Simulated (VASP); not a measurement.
# SnSe (Fm-3m) in VASP: notebook

SnSe is run at these levels: LDA, PBE, PBEsol; tasks: vibrations by perturbation theory, dielectric tensor, elastic constants.

Program: VASP 6.6.1. These are calculated values, not measurements. Logs are shortened: lines on timing, memory, paths and dates and some standing lists are left out, and cuts for length are marked.

**1. The cell of the first run**

The structure is cubic, space group Fm-3m (No. 225). Conventional cell: a = 6.020 Å, b = 6.020 Å, c = 6.020 Å, α = 90.00°, β = 90.00°, γ = 90.00°. Sn (site symmetry m-3m) has 6 Se at 3.01 Å within 4.0 Å. Within 4.0 Å of Se (site symmetry m-3m) lie 6 Sn at 3.01 Å.

**2. Vibrations by perturbation theory, LDA**

Input file INCAR:

```
ALGO = Normal ; EDIFF = 1E-8
ENCUT = 520 ; IBRION = 8
ISIF = 2 ; ISMEAR = -1
LASPH = True ; LCHARG = True
LREAL = False ; LWAVE = False
NELM = 80 ; NSW = 1
PREC = Accurate ; SIGMA = 0.05
```

Input file KPOINTS:

```
k-points
0
Gamma
  6 6 6
```

Input file POSCAR:

```
SnSe
1.0
    0.0000000000      3.0100000000      3.0100000000
    3.0100000000      0.0000000000      3.0100000000
    3.0100000000      3.0100000000      0.0000000000
Sn Se
1 1
Direct
    0.0000000000      0.0000000000      0.0000000000
    0.5000000000      0.5000000000      0.5000000000
```

Potentials or basis: VASP PAW LDA potentials, release 64 (Sn_d, Se).

Run with:

```console
> cat potpaw_LDA.64/Sn_d/POTCAR potpaw_LDA.64/Se/POTCAR > POTCAR
> mpirun -np 1 vasp_std > vasp.out
```

OUTCAR:

```text
EDIFF = 1E-8
   ENCUT = 520
   IBRION = 8
   ISIF = 2
   ISMEAR = -1
   LASPH = True
   LREAL = False
   NELM = 80
   NSW = 1
   PREC = Accurate

 ion  position               nearest neighbor table
   1  0.000  0.000  0.000-   2 3.01   2 3.01   2 3.01   2 3.01   2 3.01   2 3.01
   2  0.500  0.500  0.500-   1 3.01   1 3.01   1 3.01   1 3.01   1 3.01   1 3.01

  LATTYP: Found a face centered cubic cell.
 ALAT       =     6.0200000000

  Lattice vectors:

 A1 = (   0.0000000000,   3.0100000000,   3.0100000000)
 A2 = (   3.0100000000,   0.0000000000,   3.0100000000)
 A3 = (   3.0100000000,   3.0100000000,   0.0000000000)

Analysis of symmetry for initial positions (statically):
=====================================================================
 Subroutine PRICEL returns:
 Original cell was already a primitive cell.

 Routine SETGRP: Setting up the symmetry group for a
 face centered cubic supercell.

 Subroutine GETGRP returns: Found 48 space group operations
[... 9 lines left out ...]

 Routine SETGRP: Setting up the symmetry group for a
 face centered cubic supercell.

 Subroutine GETGRP returns: Found 48 space group operations
[... 11 lines left out ...]
                                     Primitive cell

  volume of cell :      54.5418

  direct lattice vectors                    reciprocal lattice vectors
     0.000000000  3.010000000  3.010000000    -0.166112957  0.166112957  0.166112957
     3.010000000  0.000000000  3.010000000     0.166112957 -0.166112957  0.166112957
     3.010000000  3.010000000  0.000000000     0.166112957  0.166112957 -0.166112957

  length of vectors
     4.256782823  4.256782823  4.256782823     0.287716081  0.287716081  0.287716081

  position of ions in fractional coordinates (direct lattice)
     0.000000000  0.000000000  0.000000000
     0.500000000  0.500000000  0.500000000

  ion indices of the primitive-cell ions
   primitive index   ion index
                 1           1
                 2           2

----------------------------------------------------------------------------------------

 KPOINTS: k-points

Automatic generation of k-mesh.
 Grid dimensions read from file:
 generate k-points for:    6    6    6

 Generating k-lattice:

  Cartesian coordinates                     Fractional coordinates (reciprocal lattice)
    -0.027685493  0.027685493  0.027685493     0.166666667  0.000000000  0.000000000
     0.027685493 -0.027685493  0.027685493     0.000000000  0.166666667  0.000000000
     0.027685493  0.027685493 -0.027685493     0.000000000  0.000000000  0.166666667

  Length of vectors
     0.047952680  0.047952680  0.047952680

  Shift w.r.t. Gamma in fractional coordinates (k-lattice)
     0.000000000  0.000000000  0.000000000

 Subroutine IBZKPT returns following result:
 ===========================================

 Found     16 irreducible k-points:

 Following reciprocal coordinates:
            Coordinates               Weight
  0.000000  0.000000  0.000000      1.000000
  0.166667  0.000000  0.000000      8.000000
  0.333333  0.000000  0.000000      8.000000
  0.500000  0.000000  0.000000      4.000000
  0.166667  0.166667  0.000000      6.000000
  0.333333  0.166667  0.000000     24.000000
[... 8 lines left out ...]
 -0.333333  0.333333  0.166667     24.000000
 -0.333333  0.500000  0.166667     12.000000
   k-points           NKPTS =     16   k-points in BZ     NKDIM =     16   number of bands    NBANDS=     14
   number of dos      NEDOS =    301   number of ions     NIONS =      2
   total plane-waves  NPLWV =  32768
   dimension x,y,z NGX =    32 NGY =   32 NGZ =   32
   dimension x,y,z NGXF=    64 NGYF=   64 NGZF=   64
   ions per type =               1   1
   NGX,Y,Z   is equivalent  to a cutoff of  12.50, 12.50, 12.50 a.u.
   NGXF,Y,Z  is equivalent  to a cutoff of  24.99, 24.99, 24.99 a.u.
[... 42 lines left out ...]
  energy-cutoff  :      520.00
  volume of cell :       54.54
 maximum number of plane-waves:      1484
   NGX = 15   NGY = 15   NGZ = 15

--------------------------------------- Ionic step        1  -------------------------------------------

 number of electron      20.0000006 magnetization

 Free energy of the ion-electron system (eV)
  ---------------------------------------------------
  ext. energy  EPLUGINS =         0.00000000
  ---------------------------------------------------
  free energy    TOTEN  =        -9.49321152 eV

  energy without entropy =       -9.49315820  energy(sigma->0) =       -9.49318486

 E-fermi :   5.6336     XC(G=0):  -9.8861

 val. band max:        5.3222649119   @ k =   0.5000   0.0000   0.0000
 cond. band min:       5.9450070346   @ k =   0.5000   0.0000   0.0000
 fundamental gap:      0.6227421226
 Fermi energy:         5.6335693242

 k-point     1 :       0.0000    0.0000    0.0000
  band No.  band energies     occupation
      1     -16.0795      2.00000
      2     -16.0795      2.00000
      3     -16.0771      2.00000
      4     -16.0771      2.00000
      5     -16.0771      2.00000
      6      -8.4607      2.00000
      7       0.2321      2.00000
      8       3.2449      2.00000
      9       3.2449      2.00000
     10       3.2449      2.00000
     11       9.6387      0.00000
     12       9.6387      0.00000
     13       9.6387      0.00000
     14      11.2849      0.00000
[... 243 lines left out ...]
      3     -16.0763      2.00000
      4     -16.0654      2.00000
      5     -16.0591      2.00000
      6      -7.2285      2.00000
      7      -1.3991      2.00000
      8       0.3039      2.00000
      9       1.1933      2.00000
     10       3.6474      2.00000
     11       7.9808      0.00000
     12       9.3867      0.00000
     13      10.7227      0.00000
     14      11.4416      0.00000

------------------------ aborting loop because EDIFF is reached ----------------------------------------

  FORCE on cell =-STRESS in cart. coord.  units (eV):
  Direction    XX          YY          ZZ          XY          YZ          ZX
  --------------------------------------------------------------------------------------
  -------------------------------------------------------------------------------------
  Total       -1.2273252     -1.2273252     -1.2273252      0.0000000      0.0000000      0.0000000
  in kB      -36.0529463    -36.0529463    -36.0529463      0.0000000      0.0000000      0.0000000
  external PRESSURE =     -36.0529463 kB  Pullay stress =       0.0000000 kB

 VOLUME and BASIS-vectors are now :
 -----------------------------------------------------------------------------
  energy-cutoff  :      520.00
  volume of cell :       54.54
      direct lattice vectors                 reciprocal lattice vectors
     0.000000000  3.010000000  3.010000000    -0.166112957  0.166112957  0.166112957
     3.010000000  0.000000000  3.010000000     0.166112957 -0.166112957  0.166112957
     3.010000000  3.010000000  0.000000000     0.166112957  0.166112957 -0.166112957

 POSITION                                       TOTAL-FORCE (eV/Angst)
 -----------------------------------------------------------------------------------
      0.00000      0.00000      0.00000        -0.000000     -0.000000      0.000000
      3.01000      3.01000      3.01000         0.000000      0.000000     -0.000000
 -----------------------------------------------------------------------------------
    total drift:                                0.000000     -0.000000     -0.000000

  FREE ENERGIE OF THE ION-ELECTRON SYSTEM (eV)
  ---------------------------------------------------
  free  energy   TOTEN  =        -9.4932115195 eV

  energy  without entropy=       -9.4931582033  energy(sigma->0) =       -9.49318486

[... ionic steps 2 to 3 ...]

--------------------------------------- Ionic step        4  -------------------------------------------

------------------------ aborting loop because EDIFF is reached ----------------------------------------

[... ionic steps 5 to 6 ...]

--------------------------------------- Ionic step        7  -------------------------------------------

 Free energy of the ion-electron system (eV)
  ---------------------------------------------------
  ---------------------------------------------------
  free energy    TOTEN  =        -0.08392643 eV

  energy without entropy =       -0.08392643

------------------------ aborting loop because EDIFF is reached ----------------------------------------

 INTERNAL STRAIN TENSOR  FOR ION    2  DIRECTION 1   (eV/Angst):
 -----------------------------------------------------------------------------
    -0.00015 -0.00000  0.00000
    -0.00000  0.00464 -0.00000
     0.00000 -0.00000  0.00464

 INTERNAL STRAIN TENSOR FOR ION    2 for displacements in x,y,z  (eV/Angst):
          X           Y           Z          XY          YZ          ZX
  --------------------------------------------------------------------------------
  x     0.00000     0.00000     0.00000     0.00000     0.00000     0.00000
  y     0.00000     0.00000     0.00000     0.00000     0.00000     0.00000
  z     0.00000     0.00000     0.00000     0.00000     0.00000     0.00000

 SECOND DERIVATIVES (NOT SYMMETRIZED)
 ------------------------------------
               1X          1Y          1Z          2X          2Y          2Z
  1X     0.219780    0.000000    0.000000   -0.219780    0.000000    0.000000
  1Y     0.000000    0.219780    0.000000    0.000000   -0.219780    0.000000
  1Z     0.000000    0.000000    0.219780    0.000000    0.000000   -0.219780
  2X    -0.236417    0.000000    0.000000    0.236417    0.000000    0.000000
  2Y     0.000000   -0.236417    0.000000    0.000000    0.236417    0.000000
  2Z     0.000000    0.000000   -0.236417    0.000000    0.000000    0.236417

 Eigenvectors and eigenvalues of the dynamical matrix
 ----------------------------------------------------

   1 f  =    0.019293 THz     0.121224 2PiTHz    0.643559 cm-1     0.079791 meV
             X         Y         Z           dx          dy          dz
      0.000000  0.000000  0.000000    -0.498177   -0.555813    0.246444
      3.010000  3.010000  3.010000    -0.391802   -0.437131    0.193821
[... 21 lines left out ...]
   6 f/i=    1.088404 THz     6.838642 2PiTHz   36.305237 cm-1     4.501274 meV
             X         Y         Z           dx          dy          dz
      0.000000  0.000000  0.000000    -0.611386   -0.081133    0.042223
      3.010000  3.010000  3.010000     0.777379    0.103161   -0.053686

--------------------------------------------------------------------------------------------------------

 ELASTIC MODULI CONTR FROM IONIC RELAXATION (kBar)
 Direction    XX          YY          ZZ          XY          YZ          ZX
 --------------------------------------------------------------------------------
 XX           0.0000      0.0000      0.0000      0.0000      0.0000      0.0000
 YY           0.0000      0.0000      0.0000      0.0000      0.0000      0.0000
 ZZ           0.0000      0.0000      0.0000      0.0000      0.0000      0.0000
 XY           0.0000      0.0000      0.0000      0.0000      0.0000      0.0000
 YZ           0.0000      0.0000      0.0000      0.0000      0.0000      0.0000
 ZX           0.0000      0.0000      0.0000      0.0000      0.0000      0.0000
 --------------------------------------------------------------------------------
```

It took 2.2 min on 1 thread of AMD EPYC 7R13, shared host; peak memory 0.2 GiB.

What came out:

```yaml
Highest_phonon_frequency_at_Γ_LO-TO_splitting_left_out: 1 cm⁻¹
Most_unstable_mode: 36i cm⁻¹
```

Phonon frequencies in cm⁻¹ (negative: imaginary):
```tsv
q point	frequencies
(0.000, 0.000, 0.000)	-36 -36 -36 1 1 1
```

Caveat: the cell wasn't relaxed at this level first, which shifts response properties; some modes are imaginary; spin-orbit coupling is left out, which moves the levels of the heavy elements.

**3. Dielectric tensor, LDA**

Input file INCAR:

```
PREC = Accurate ; ENCUT = 520
EDIFF = 1E-8 ; ISMEAR = 0
SIGMA = 0.01 ; LREAL = False
LASPH = True ; NELM = 100
ALGO = Normal ; ISIF = 2
LWAVE = False ; LCHARG = False
LEPSILON = True
```

Input file KPOINTS:

```
regular mesh
0
Gamma
  8 8 8
```

POSCAR is that of step 2.

Potentials or basis: VASP PAW LDA potentials, release 64 (Sn_d, Se).

Run with:

```console
> cat potpaw_LDA.64/Sn_d/POTCAR potpaw_LDA.64/Se/POTCAR > POTCAR
> mpirun -np 1 vasp_std > vasp.out
```

OUTCAR:

```text
PREC = Accurate
   ENCUT = 520
   EDIFF = 1E-8
   ISMEAR = 0
   LREAL = False
   LASPH = True
   NELM = 100
   ISIF = 2
   LEPSILON = True

 ion  position               nearest neighbor table
   1  0.000  0.000  0.000-   2 3.01   2 3.01   2 3.01   2 3.01   2 3.01   2 3.01
   2  0.500  0.500  0.500-   1 3.01   1 3.01   1 3.01   1 3.01   1 3.01   1 3.01

  LATTYP: Found a face centered cubic cell.
 ALAT       =     6.0200000000

  Lattice vectors:

 A1 = (   0.0000000000,   3.0100000000,   3.0100000000)
 A2 = (   3.0100000000,   0.0000000000,   3.0100000000)
 A3 = (   3.0100000000,   3.0100000000,   0.0000000000)

[... 654 lines left out ...]
     0.00363  0.00000  0.00000
     0.00000  0.00363 -0.00000
    -0.00000  0.00000 -0.00391

 MACROSCOPIC STATIC DIELECTRIC TENSOR (including local field effects in DFT)
 ------------------------------------------------------
          28.668243     0.000000    -0.000000
          -0.000000    28.668243     0.000000
           0.000000     0.000000    28.668243
 ------------------------------------------------------

 PIEZOELECTRIC TENSOR (including local field effects)  for field in x, y, z        (e  Angst)
          XX          YY          ZZ          XY          YZ          ZX
  --------------------------------------------------------------------------------
  x     0.00000     0.00000     0.00000     0.00000     0.00000     0.00000
  y     0.00000     0.00000     0.00000     0.00000     0.00000     0.00000
  z     0.00000     0.00000     0.00000     0.00000     0.00000     0.00000

 PIEZOELECTRIC TENSOR (including local field effects)  for field in x, y, z        (C/m^2)
          XX          YY          ZZ          XY          YZ          ZX
  --------------------------------------------------------------------------------
  x     0.00000     0.00000     0.00000     0.00000     0.00000     0.00000
  y     0.00000     0.00000     0.00000     0.00000     0.00000     0.00000
  z     0.00000     0.00000     0.00000     0.00000     0.00000     0.00000

 BORN EFFECTIVE CHARGES (including local field effects) (in |e|, cummulative output)
 ---------------------------------------------------------------------------------
 ion    1
    1     5.81787     0.00000     0.00000
    2     0.00000     5.81787     0.00000
    3     0.00000     0.00000     5.81787
 ion    2
    1    -5.81787     0.00000     0.00000
    2     0.00000    -5.81787     0.00000
    3     0.00000     0.00000    -5.81787
```

OSZICAR:

```text
N       E                     dE             d eps       ncg     rms          rms(c)
DAV:   1     0.127886513160E+03    0.12789E+03   -0.99423E+03   818   0.171E+03
[... 12 lines left out ...]
RMM:   6    -0.433414439154E+01   -0.12751E-02   -0.86214E-04  3188   0.176E-01    0.369E-02
RMM:   7    -0.433469394574E+01   -0.54955E-03   -0.10907E-04  3073   0.608E-02    0.914E-03
RMM:   8    -0.433514804633E+01   -0.45410E-03   -0.47193E-05  3128   0.289E-02    0.347E-03
RMM:   9    -0.433508341197E+01    0.64634E-04    0.97876E-05  3186   0.818E-03    0.117E-03
RMM:  10    -0.433506422000E+01    0.19192E-04   -0.62545E-06  3208   0.288E-03    0.275E-04
RMM:  11    -0.433505617140E+01    0.80486E-05    0.45362E-06  3307   0.832E-04    0.689E-05
RMM:  12    -0.433505649894E+01   -0.32754E-06    0.21475E-06  2703   0.269E-04    0.258E-05
RMM:  13    -0.433505637922E+01    0.11972E-06    0.18900E-06  1387   0.959E-05    0.940E-06
```

stdout:

```text
POSCAR found type information on POSCAR SnSe
 POSCAR found :  2 types and       2 ions
 scaLAPACK will be used
 LDA part: xc-table for (Slater(with rela. corr.)+CA(PZ))
 , standard interpolation
 POSCAR, INCAR and KPOINTS ok, starting setup
 FFT: planning ... GRIDC
 FFT: planning ... GRID_SOFT
 FFT: planning ... GRID
 WAVECAR not read
 entering main loop
 Linear response reoptimize wavefunctions to high precision
 Linear response G [H, r] |phi>, progress :
  Direction:   1
 Linear response G [H, r] |phi>, progress :
  Direction:   2
 Linear response G [H, r] |phi>, progress :
  Direction:   3
 Linear response to external field (no local field effect), progress :
  Direction:   1
 dielectric tensor                  component  1 :    23.916     6.830     2.515
 Linear response to external field (no local field effect), progress :
  Direction:   2
 dielectric tensor                  component  2 :     6.830    48.420    -6.933
 Linear response to external field (no local field effect), progress :
  Direction:   3
 dielectric tensor                  component  3 :     2.515    -6.933    17.512
 Linear response to external field, progress :
  Direction:   1
 dielectric tensor                  component  1 :    28.668     3.299     1.054
 Linear response to external field, progress :
  Direction:   2
 dielectric tensor                  component  2 :    -0.025    28.668     1.052
 Linear response to external field, progress :
  Direction:   3
 dielectric tensor                  component  3 :    -3.431     1.184    28.668
 Born effective charges drift removed
```

Wall time 3.2 min (1 thread of AMD EPYC 9R45 (Zen 5), shared host); peak memory 0.24 GiB.

What came out:

| Item | Value |
| --- | --- |
| Band gap on the k mesh | 0.63 eV, direct |
| Electronic dielectric tensor (diagonal) | 28.67 |
| Born charges (mean of the diagonal) | Sn +5.82; Se -5.82 e |

Electronic dielectric tensor:
```
28.67  0.00  0.00
 0.00 28.67  0.00
 0.00  0.00 28.67
```

Born effective charge tensors (e):
atom 1, Sn
```
5.82 0.00 0.00
0.00 5.82 0.00
0.00 0.00 5.82
```
atom 2, Se
```
-5.82  0.00  0.00
 0.00 -5.82  0.00
 0.00  0.00 -5.82
```

Caveat: the gap is small at this level, which inflates the dielectric constant; spin-orbit coupling is left out, which moves the levels of the heavy elements.

**4. Elastic constants, LDA**

Input file INCAR:

```
SYSTEM = SnSe
PREC = Accurate ; ENCUT = 600
EDIFF = 1E-8 ; ISMEAR = -1
SIGMA = 0.05 ; LREAL = .FALSE.
LASPH = .TRUE. ; NELM = 80
ALGO = Normal ; ISIF = 3
LWAVE = .FALSE. ; LCHARG = .TRUE.
IBRION = 6 ; NFREE = 2
POTIM = 0.015 ; NSW = 1
```

Input file KPOINTS:

```
Automatic mesh
0
G
  6 6 6
  0 0 0
```

POSCAR is that of step 3.

Run with:

```console
> cat potpaw_LDA.64/Sn_d/POTCAR potpaw_LDA.64/Se/POTCAR > POTCAR
> mpirun -np 1 vasp_std > vasp.out
```

It took 6 min on 1 thread of AMD EPYC 9R45 (Zen 5), shared host; peak memory 0.23 GiB.

It converged, with:

| Quantity | Value |
| --- | --- |
| Elastic constants C11, C12, C44 | 117, 9, 20 GPa |
| Voigt bulk modulus | 45 GPa |
| Highest phonon frequency at Γ, LO-TO splitting left out | 0 cm⁻¹ |
| Most unstable mode | 37i cm⁻¹ |

Phonon frequencies in cm⁻¹ (negative: imaginary):
| q point | frequencies |
| --- | --- |
| (0.000, 0.000, 0.000) | -37 -37 -37 0 0 0 |

Elastic tensor in Voigt notation (GPa, in the Cartesian axes of the cell as first typed):
```
117   9   9   0   0   0
  9 117   9   0   0   0
  9   9 117   0   0   0
  0   0   0  20   0   0
  0   0   0   0  20   0
  0   0   0   0   0  20
```

Clamped-ion elastic tensor (GPa):
```
117   9   9   0   0   0
  9 117   9   0   0   0
  9   9 117   0   0   0
  0   0   0  20   0   0
  0   0   0   0  20   0
  0   0   0   0   0  20
```

Pressure term: the cell is under a tension of 3.6 GPa (a pressure of −3.6 GPa), the mean of the first three numbers on the first "in kB" line of OUTCAR. That line isn't among those quoted here. By convention, VASP's IBRION = 6 tables give the curvature of the energy in logarithmic strain, while the moduli and stability follow from the slopes of stress against strain. In a stressed cell the two differ by the pressure in the nine constants of the upper-left block (C11, C12, …, C33). So 3.6 GPa was taken from those nine, and the others, such as C44, are unchanged. That makes C11 117 GPa in place of 121, and the Voigt bulk modulus 45 GPa in place of 49.

Caveat: the cell is under stress, which shifts elastic constants; some modes are imaginary; spin-orbit coupling is left out, which moves the levels of the heavy elements.

(Continued in part 2 of 2.)
